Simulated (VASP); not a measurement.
# InSb3 (Amm2) in VASP: a series of runs

The runs below take InSb3 through single point, with PBEsol+D3(BJ).

All numbers are computed with VASP 6.6.1; they aren't measurements. Logs are shortened: lines on timing, memory, paths and dates and some standing lists are left out, and cuts for length are marked.

## Step 1: The cell of the first run

Symmetry: Amm2, No. 38, orthorhombic system. The conventional cell has a = 4.652 Å, b = 9.304 Å, c = 9.304 Å, α = 90.00°, β = 90.00°, γ = 90.00°. Within 4.4 Å of In (site symmetry m) lie 12 Sb at 3.19 to 3.41 Å and 1 In at 4.34 Å. Sb (site symmetry mm2) has 8 Sb at 3.06 to 3.30 Å and 4 In at 3.41 Å within 4.0 Å. Sb (site symmetry mm2) has 4 In at 3.19 Å and 9 Sb at 3.28 to 4.30 Å within 4.3 Å. Sb (site symmetry mm2) has 8 Sb at 3.06 to 3.42 Å and 4 In at 3.29 to 3.30 Å within 4.0 Å. Sb (site symmetry mm2) has 9 Sb at 3.17 to 4.33 Å and 4 In at 3.29 to 3.30 Å within 4.4 Å. Within 4.3 Å of Sb (site symmetry m) lie 9 Sb at 3.17 to 4.30 Å and 4 In at 3.29 to 3.31 Å.

## Step 2: Single point, PBEsol+D3(BJ) (atoms displaced along several vibrational modes)

Contents of INCAR:

```
  ALGO = Normal
  EDIFF = 1E-6
  ENCUT = 500
  GGA = PS
  GGA_COMPAT = False
  ISIF = 2
  ISMEAR = 0
  IVDW = 12
  LASPH = True
  LCHARG = False
  LREAL = False
  LWAVE = False
  NBANDS = 38
  NELM = 120
  PREC = Accurate
  SIGMA = 0.15
```

Contents of KPOINTS:

```
k-points
0
Gamma
  8 6 6
```

Contents of POSCAR:

```
InSb3
1.0
   -4.6518153976      0.0000000000      0.0000000000
    0.0000000000      4.6518153976      4.6518153976
    0.0000000000      4.6518153976     -4.6518153976
In Sb
2 6
Direct
    0.0000000000     -0.0166466692      0.0166466692
    0.0000000000      0.5166466692      0.4833533308
    0.5000000000      0.2689495912      0.7689495912
    0.5000000000      0.7310504088      0.2310504088
    0.0000000000      0.4828024130     -0.0171975870
    0.0000000000      0.0171975870      0.5171975870
    0.5000000000      0.2310504088      0.2689495912
    0.5000000000      0.7689495912      0.7310504088
```

Potentials or basis: VASP PAW PBE potentials, release 64 (In_d, Sb).

Run with:

```bash
$ cat potpaw_PBE.64/In_d/POTCAR potpaw_PBE.64/Sb/POTCAR > POTCAR
$ mpirun -np 1 vasp_std > vasp.out
```

OUTCAR:

```text
EDIFF = 1E-6
   ENCUT = 500
   GGA = PS
   ISIF = 2
   ISMEAR = 0
   IVDW = 12
   LASPH = True
   LREAL = False
   NELM = 120
   PREC = Accurate
 IVDW          = 12

 ion  position               nearest neighbor table
   1  0.000  0.983  0.017-   4 3.19   4 3.19   7 3.29   7 3.29   6 3.29   5 3.29   6 3.30   5 3.30
                             8 3.31   8 3.31   3 3.41   3 3.41
   2  0.000  0.517  0.483-   4 3.19   4 3.19   8 3.29   8 3.29   6 3.29   5 3.29   6 3.30   5 3.30
                             7 3.31   7 3.31   3 3.41   3 3.41
   3  0.500  0.269  0.769-   5 3.06   5 3.06   8 3.30   7 3.30   8 3.30   7 3.30   6 3.30   6 3.30
                             1 3.41   2 3.41   1 3.41   2 3.41
   4  0.500  0.731  0.231-   1 3.19   2 3.19   1 3.19   2 3.19   5 3.28   5 3.28   7 3.30   7 3.30
                             8 3.30   8 3.30   6 3.54   6 3.54
   5  0.000  0.483  0.983-   3 3.06   3 3.06   4 3.28   4 3.28   1 3.29   2 3.29   1 3.30   2 3.30
                             7 3.42   8 3.42   7 3.42   8 3.42
   6  0.000  0.017  0.517-   7 3.17   8 3.17   7 3.17   8 3.17   1 3.29   2 3.29   1 3.30   2 3.30
                             3 3.30   3 3.30   4 3.54   4 3.54
   7  0.500  0.231  0.269-   6 3.17   6 3.17   1 3.29   1 3.29   3 3.30   4 3.30   4 3.30   3 3.30
                             2 3.31   2 3.31   5 3.42   5 3.42
   8  0.500  0.769  0.731-   6 3.17   6 3.17   2 3.29   2 3.29   4 3.30   3 3.30   4 3.30   3 3.30
                             1 3.31   1 3.31   5 3.42   5 3.42

  LATTYP: Found a simple tetragonal cell.
 ALAT       =     6.5786604249
 C/A-ratio  =     0.7071067812

  Lattice vectors:

 A1 = (   0.0000000000,   4.6518153976,   4.6518153976)
 A2 = (   0.0000000000,   4.6518153976,  -4.6518153976)
 A3 = (  -4.6518153976,   0.0000000000,   0.0000000000)

Analysis of symmetry for initial positions (statically):
=====================================================================
 Subroutine PRICEL returns:
 Original cell was already a primitive cell.

 Routine SETGRP: Setting up the symmetry group for a
 simple tetragonal supercell.

 Subroutine GETGRP returns: Found  4 space group operations
 (whereof  2 operations were pure point group operations)
 out of a pool of 16 trial point group operations.

The static configuration has the point symmetry C_1h.
 The point group associated with its full space group is C_2v.

Analysis of symmetry for dynamics (positions and initial velocities):
=====================================================================
 Subroutine PRICEL returns:
 Original cell was already a primitive cell.

 Routine SETGRP: Setting up the symmetry group for a
 simple tetragonal supercell.

 Subroutine GETGRP returns: Found  4 space group operations
 (whereof  2 operations were pure point group operations)
 out of a pool of 16 trial point group operations.

The dynamic configuration has the point symmetry C_1h.
 The point group associated with its full space group is C_2v.

 Subroutine INISYM returns: Found  4 space group operations
 (whereof  2 operations are pure point group operations),
 and found     1 'primitive' translations

----------------------------------------------------------------------------------------

                                     Primitive cell

  volume of cell :     201.3249

  direct lattice vectors                    reciprocal lattice vectors
    -4.651815398  0.000000000  0.000000000    -0.214969837  0.000000000  0.000000000
     0.000000000  4.651815398  4.651815398     0.000000000  0.107484919  0.107484919
     0.000000000  4.651815398 -4.651815398     0.000000000  0.107484919 -0.107484919

  length of vectors
     4.651815398  6.578660425  6.578660425     0.214969837  0.152006630  0.152006630

  position of ions in fractional coordinates (direct lattice)
     0.000000000  0.983353331  0.016646669
     0.000000000  0.516646669  0.483353331
     0.500000000  0.268949591  0.768949591
     0.500000000  0.731050409  0.231050409
     0.000000000  0.482802413  0.982802413
     0.000000000  0.017197587  0.517197587
     0.500000000  0.231050409  0.268949591
     0.500000000  0.768949591  0.731050409

  ion indices of the primitive-cell ions
   primitive index   ion index
                 1           1
                 2           2
                 3           3
                 4           4
                 5           5
                 6           6
                 7           7
                 8           8

----------------------------------------------------------------------------------------

 KPOINTS: k-points

Automatic generation of k-mesh.
 Grid dimensions read from file:
 generate k-points for:    8    6    6

 Generating k-lattice:

  Cartesian coordinates                     Fractional coordinates (reciprocal lattice)
    -0.026871230  0.000000000  0.000000000     0.125000000  0.000000000  0.000000000
     0.000000000  0.017914153  0.017914153     0.000000000  0.166666667  0.000000000
     0.000000000  0.017914153 -0.017914153     0.000000000  0.000000000  0.166666667

  Length of vectors
     0.026871230  0.025334438  0.025334438

  Shift w.r.t. Gamma in fractional coordinates (k-lattice)
     0.000000000  0.000000000  0.000000000

 Subroutine IBZKPT returns following result:
 ===========================================

 Found     65 irreducible k-points:

 Following reciprocal coordinates:
            Coordinates               Weight
  0.000000  0.000000  0.000000      1.000000
  0.125000  0.000000  0.000000      2.000000
  0.250000  0.000000  0.000000      2.000000
  0.375000  0.000000  0.000000      2.000000
  0.500000  0.000000  0.000000      1.000000
  0.000000  0.166667  0.000000      4.000000
[... 16 lines left out ...]
  0.125000  0.166667  0.166667      4.000000
  0.125000 -0.166667  0.166667      4.000000
 [... further k-points ...]
   k-points           NKPTS =     65   k-points in BZ     NKDIM =     65   number of bands    NBANDS=     38
   number of dos      NEDOS =    301   number of ions     NIONS =      8
   total plane-waves  NPLWV =  82944
   dimension x,y,z NGX =    36 NGY =   48 NGZ =   48
   dimension x,y,z NGXF=    72 NGYF=   96 NGZF=   96
   ions per type =               2   6
   NGX,Y,Z   is equivalent  to a cutoff of  12.87, 12.13, 12.13 a.u.
   NGXF,Y,Z  is equivalent  to a cutoff of  25.73, 24.26, 24.26 a.u.
 SYSTEM =  unknown system
   PREC   = accura    normal or accurate (medium, high low for compatibility)
   ISTART =      0    job   : 0-new  1-cont  2-samecut
   ICHARG =      2    charge: 1-file 2-atom 10-const
   ISPIN  =      1    spin polarized calculation?
   LNONCOLLINEAR =      F non collinear calculations
   LSORBIT =      F    spin-orbit coupling
   LASPH  =      T    aspherical Exc in radial PAW
   ENCUT  =  500.0 eV  36.75 Ry    6.06 a.u.   8.48 11.99 11.99*2*pi/ulx,y,z
   NELM   =    120;   NELMIN=  2; NELMDL= -5     # of ELM steps
   EDIFF  = 0.1E-05   stopping-criterion for ELM
   LREAL  =      F    real-space projection
   EDIFFG = 0.1E-04   stopping-criterion for IOM
   NSW    =      0    number of steps for IOM
   IBRION =     -1    ionic relax: 0-MD 1-quasi-New 2-CG
   NFREE  =      0    steps in history (QN), initial steepest desc. (CG)
   ISIF   =      2    stress and relaxation
   ISYM   =      2    0-nonsym 1-usesym 2-fastsym
   POTIM  = 0.5000    time-step for ionic-motion
   TEBEG  =    0.0;   TEEND  =   0.0 temperature during run
   PSTRESS=    0.0 pullay stress
   NELECT =      56.0000    total number of electrons
   NUPDOWN=      -1.0000    fix difference up-down
   EMIN   =  10.00;   EMAX   =-10.00  energy-range for DOS
   EFERMI =   0.00;   METHOD = LEGACY
   ISMEAR =     0;   SIGMA  =   0.15  broadening in eV -4-tet -1-fermi 0-gaus
   EFERMI_NEDOS =   21; number of points for ismear=-14 and -15
   IALGO  =     38    algorithm
   IMIX   =      4    mixing-type and parameters
     AMIX     =   0.40;   BMIX     =  1.00
     AMIX_MAG =   1.60;   BMIX_MAG =  1.00
  volume/ion in A,a.u.               =      25.17       169.83
  Fermi-wavevector in a.u.,A,eV,Ry     =   1.068657  2.019469 15.538234  1.142028
  Thomas-Fermi vector in A             =   2.204312
   LORBIT       =      0    0 simple, 1 ext, 2 COOP (PROOUT), +10 PAW based schemes
   GGA     = PS    functional components
   LHFCALC =     F    Hartree Fock is set to
   AEXX    =    0.0000 exact exchange contribution
   IVDW    =    12    specifies the selected vdW correction
   LEPSILON=     F    determine dielectric tensor
   LRPA    =     F    only Hartree local field effects (RPA)
 non-spin polarized calculation
 Gauss-broadening in eV      SIGMA  =   0.15
  energy-cutoff  :      500.00
  volume of cell :      201.32
 maximum number of plane-waves:      5138
 NGX is ok and might be reduce to    36

 number of electron      56.0000014 magnetization

 Free energy of the ion-electron system (eV)
  ---------------------------------------------------
  ext. energy  EPLUGINS =         0.00000000
  ---------------------------------------------------
  free energy    TOTEN  =       -32.04882317 eV

  energy without entropy =      -32.01661324  energy(sigma->0) =      -32.03271821

 E-fermi :   8.8992     XC(G=0): -10.6119

 val. band max:        8.8873426095   @ k =   0.0000  -0.1667   0.1667
 cond. band min:       8.9015497119   @ k =   0.0000   0.1667   0.1667
 fundamental gap:      0.0142071023
 Fermi energy:         8.8992405479

 k-point     1 :       0.0000    0.0000    0.0000
  band No.  band energies     occupation
      1      -5.6420      2.00000
      2      -5.6051      2.00000
      3      -5.6042      2.00000
      4      -5.5974      2.00000
      5      -5.5929      2.00000
      6      -5.5828      2.00000
[... 30 lines left out ...]
     37      12.5188      0.00000
     38      13.4003      0.00000
[... 941 lines left out ...]
     37      11.8914      0.00000
     38      13.7440      0.00000

 [... further k-points ...]

------------------------ aborting loop because EDIFF is reached ----------------------------------------

 Edisp (eV)   -3.98778

 E8    (eV) :    -2.7706

  FORCE on cell =-STRESS in cart. coord.  units (eV):
  Direction    XX          YY          ZZ          XY          YZ          ZX
  --------------------------------------------------------------------------------------
  -------------------------------------------------------------------------------------
  Total       0.60982     0.11484    -0.26354     0.00000     0.00000     0.00000
  in kB       4.85307     0.91389    -2.09730     0.00000     0.00000     0.00000
  external pressure =        1.22 kB  Pullay stress =        0.00 kB

 VOLUME and BASIS-vectors are now :
 -----------------------------------------------------------------------------
  energy-cutoff  :      500.00
  volume of cell :      201.32
      direct lattice vectors                 reciprocal lattice vectors
    -4.651815398  0.000000000  0.000000000    -0.214969837  0.000000000  0.000000000
     0.000000000  4.651815398  4.651815398     0.000000000  0.107484919  0.107484919
     0.000000000  4.651815398 -4.651815398     0.000000000  0.107484919 -0.107484919

 POSITION                                       TOTAL-FORCE (eV/Angst)
 -----------------------------------------------------------------------------------
      0.00000      4.65182      4.49694         0.000000      0.009022      0.033761
      0.00000      4.65182      0.15487         0.000000      0.009022     -0.033761
     -2.32591      4.82812     -2.32591         0.000000     -0.145897      0.000000
     -2.32591      4.47552      2.32591         0.000000     -0.018176      0.000000
      0.00000      6.81772     -2.32591         0.000000      0.131564      0.000000
      0.00000      2.48591     -2.32591         0.000000      0.005419      0.000000
     -2.32591      2.32591     -0.17630         0.000000      0.004523      0.029421
     -2.32591      6.97772      0.17630         0.000000      0.004523     -0.029421
 -----------------------------------------------------------------------------------
    total drift:                                0.000000      0.000060     -0.000000

  FREE ENERGIE OF THE ION-ELECTRON SYSTEM (eV)
  ---------------------------------------------------
  free  energy   TOTEN  =       -36.0366028855 eV

  energy  without entropy=      -36.0043929563  energy(sigma->0) =      -36.02049792
```

Wall time 5.8 min (1 thread of Oxide Virtual Turin-like, shared host); peak memory 0.49 GiB.

Results:

```yaml
Free_energy: -36.0366 eV
Pressure: 0.1 GPa
Largest_force: 0.146 eV/Å
Band_gap_on_the_k_mesh: zero (bands 28 and 29 overlap by 1.94 eV)
Dispersion_energy_per_atom: -0.498 eV
```

Forces on the atoms (eV/Å):
```
In   0.000  0.009  0.034
In   0.000  0.009 -0.034
Sb   0.000 -0.146  0.000
Sb   0.000 -0.018  0.000
Sb   0.000  0.132  0.000
Sb   0.000  0.005  0.000
Sb   0.000  0.005  0.029
Sb   0.000  0.005 -0.029
```

Caveat: the cell differs from its parent crystal (atoms displaced along several vibrational modes); the PAW data sets were made with another functional, which shifts forces and pressure a little; spin-orbit coupling is left out, which moves the levels of the heavy elements.

## Step 3: Single point, PBEsol+D3(BJ) (atoms displaced along several vibrational modes)

Contents of INCAR:

```
SYSTEM = InSb3
ALGO = Normal ; EDIFF = 1E-6
ENCUT = 500 ; GGA = PS
GGA_COMPAT = .FALSE. ; ISIF = 2
ISMEAR = 0 ; IVDW = 12
LASPH = .TRUE. ; LCHARG = .TRUE.
LELF = .TRUE. ; LREAL = .FALSE.
LVHAR = .TRUE. ; LWAVE = .FALSE.
NBANDS = 38 ; NELM = 120
PREC = Accurate ; SIGMA = 0.15
```

Contents of KPOINTS:

```
k-points
0
G
  8 6 6
  0 0 0
```

Contents of POSCAR:

```
InSb3
1.0
   -4.6518153976      0.0000000000      0.0000000000
    0.0000000000      4.6518153976      4.6518153976
    0.0000000000      4.6518153976     -4.6518153976
In Sb
2 6
Direct
    0.0000000000     -0.0249700037      0.0249700037
    0.0000000000      0.5249700037      0.4750299963
    0.5000000000      0.2689495912      0.7689495912
    0.5000000000      0.7310504088      0.2310504088
    0.0000000000      0.4742036195     -0.0257963805
    0.0000000000      0.0257963805      0.5257963805
    0.5000000000      0.2310504088      0.2689495912
    0.5000000000      0.7689495912      0.7310504088
```

Potentials or basis: VASP PAW PBE potentials, release 64 (In_d, Sb).

Run with:

```bash
$ cat potpaw_PBE.64/In_d/POTCAR potpaw_PBE.64/Sb/POTCAR > POTCAR
$ mpirun -np 1 vasp_std > vasp.out
```

Run time: 7.9 min. Hardware: 1 thread of Oxide Virtual Turin-like, shared host; peak memory 0.49 GiB.

The run converged. Its results:

```yaml
Free_energy: -36.0133 eV
Pressure: 0.3 GPa
Largest_force: 0.243 eV/Å
Band_gap_on_the_k_mesh: zero (bands 28 and 29 overlap by 1.84 eV)
Dispersion_energy_per_atom: -0.498 eV
```

Forces on the atoms (eV/Å):
```
In   0.000  0.016  0.071
In   0.000  0.016 -0.071
Sb   0.000 -0.218  0.000
Sb   0.000 -0.032  0.000
Sb   0.000  0.243  0.000
Sb   0.000 -0.034  0.000
Sb   0.000  0.004  0.019
Sb   0.000  0.004 -0.019
```

Stress tensor (GPa, compression positive):
```
 0.99  0.00  0.00
 0.00  0.26  0.00
 0.00  0.00 -0.39
```

Levels at points of the mesh, in eV from the Fermi level:
```
           k point  band 26  band 27  band 28  band 29  band 30  band 31
(0.00, 0.00, 0.00)    -1.41    -1.18    -0.28     0.59     0.71     0.75
(0.50, 0.00, 0.00)    -2.29    -1.37    -1.11     2.41     2.48     2.51
(0.00, 0.50, 0.00)    -1.10    -0.90    -0.66     0.31     0.38     0.58
(0.50, 0.50, 0.00)    -1.04    -0.16    -0.09     0.93     1.33     1.67
(0.00, 0.50, 0.50)    -2.31    -1.58    -1.07    -1.06    -0.95     2.42
(0.50, 0.50, 0.50)    -1.30    -1.17    -1.04    -1.00    -0.89    -0.30
```

Caveat: the cell differs from its parent crystal (atoms displaced along several vibrational modes); the PAW data sets were made with another functional, which shifts forces and pressure a little; spin-orbit coupling is left out, which moves the levels of the heavy elements.
